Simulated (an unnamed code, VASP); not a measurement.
**CoO in VASP and in the unnamed code**

Contents of INCAR:

```
  PREC = Accurate
  ENCUT = 600
  EDIFF = 1E-6
  ISMEAR = 1
  SIGMA = 0.15
  LREAL = F
  LASPH = T
  NELM = 200
  ALGO = Normal
  ISIF = 2
  LWAVE = F
  LCHARG = T
  ISPIN = 2
  MAGMOM = 2.5 0
  LORBIT = 11
  LMAXMIX = 4
  LELF = T
  LVHAR = T
  NBANDS = 18
  GGA_COMPAT = F
```

File KPOINTS:

```
regular mesh
0
Gamma
  11 11 11
```

The input POSCAR:

```
CoO
1.0
   -1.5080000000      1.5080000000      2.1072480000
    1.5080000000     -1.5080000000      2.1072480000
    1.5080000000      1.5080000000     -2.1072480000
Co O
1 1
Direct
    0.0000000000      0.0000000000      0.0000000000
    0.5000000000      0.5000000000      0.0000000000
```

Input for the unnamed code:

```yaml
crystal:
  lattice:
    - [-1.508, 1.508, 2.107248]
    - [1.508, -1.508, 2.107248]
    - [1.508, 1.508, -2.107248]
  atoms:
    - { symbol: Co, position: [0.0, 0.0, 0.0], spin: 2.5 }
    - { symbol: O, position: [0.5, 0.5, 0.0] }
kpoints:
  mp_grid:
    grid: [11, 11, 11]
hamiltonian:
  xc: lda
  pseudopotentials:
    kind: all_electron
    lapw: {}
magnetization:
  spin_polarized: true
scf:
  occupations:
    method: cold
    width: 0.15
```

Alike in both runs: task single point; functional LDA; k mesh 11 × 11 × 11; collinear spin.

|  | VASP | unnamed code |
| --- | --- | --- |
| version | VASP 6.6.1 | unnamed code |
| potentials or method | VASP PAW LDA potentials, release 64 (Co, O), cutoff 600 eV | all-electron (LAPW or listed datasets) |
| occupations | methfessel-paxton of order 1, width 0.15 eV | cold, width 0.15 eV |

VASP gave:

| Quantity | Value |
| --- | --- |
| net moment per atom (μB) | 1.37 |
| size of the moment on the site where the two differ most (μB) | 2.39 |

**Question.** Estimate the unnamed code's values.

**Answer.** net moment per atom (μB): 1.44; size of the moment on the site where the two differ most (μB): 2.52.

LDA's correlation is that of Perdew and Zunger in VASP and of Perdew and Wang (1992) in the unnamed code. Site moments also hang on the region over which each program counts them. The unnamed code ran all-electron here, and VASP with PAW potentials. The unnamed code's warnings: stability check not made.

How long it took:

|  | VASP | unnamed code |
| --- | --- | --- |
| wall time | not given | 67 s |
| run on | 1 core | 1 thread |
| processor | Intel Xeon 8259CL | Arm Neoverse V1 |
| launch command | `mpirun -np 1 vasp_std > vasp.out` | not recorded |

Each time is that of a single run on a shared host, so it is rough. A time includes anything else that the run computed. The unnamed code was a development build.
